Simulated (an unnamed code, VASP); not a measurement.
BaTiO3: VASP beside the unnamed code

```xyz
5
Lattice="4.0451 0.0000 0.0000 0.0000 4.0451 0.0000 0.0000 0.0000 4.1388" Properties=species:S:1:pos:R:3 pbc="T T T"
Ba    0.0000    0.0000    4.0822
Ti    2.0226    2.0226    1.9414
O     2.0226    2.0226    0.1567
O     2.0226    0.0000    2.1413
O     0.0000    2.0226    2.1413
```

Change from the starting cell: strain +0.015 along x and y, -0.015 along z, atoms carried along.

Alike in both runs: task single point; functional PBE; k mesh 8 × 8 × 6; occupations gaussian, width 0.05 eV; no spin polarisation.

|  | VASP | unnamed code |
| --- | --- | --- |
| version | VASP 6.6.1 | unnamed code |
| potentials or method | VASP PAW PBE potentials, release 64 (Ba_sv, Ti_sv, O_h) | scalar-relativistic, plane waves, PAW |
| plane-wave cutoff (eV) | 1340 | 420 |
| valence electrons in the cell | 40 | 40 |

```tsv
	VASP	unnamed code	unnamed code less VASP
gap on the k mesh at the Fermi level (eV)	1.78	1.83	+0.055
least direct gap on the mesh (eV)	2.29	2.32	+0.035
pressure (GPa)	-0.8	-2.1	-1.31
traceless stress, the component that is largest in VASP (GPa)	3.44	3.37	-0.070
rms of the force components (eV/Å)	0.153	0.131	-0.0222
```

Atom by atom the forces differ by 0.026 eV/Å (rms over components).

Neither program's run includes spin-orbit coupling.

Run times:

|  | VASP | unnamed code |
| --- | --- | --- |
| wall time | not given | 4.5 s |
| run on | 1 core | 2 threads |
| processor | Intel Xeon Platinum 8259CL (Skylake/Cascade Lake) | Arm Neoverse V2 |
| launch command | `mpirun -np 1 vasp_std > vasp.out` | `dft run input.yaml --threads 2 --pin off --max-ram 5120MiB --backend cpu --events-out ev --progress --plain --runs-dir out` |

Each run was timed once on a shared host, so it is rough. A time includes anything else that the run computed. The unnamed code was a development build.
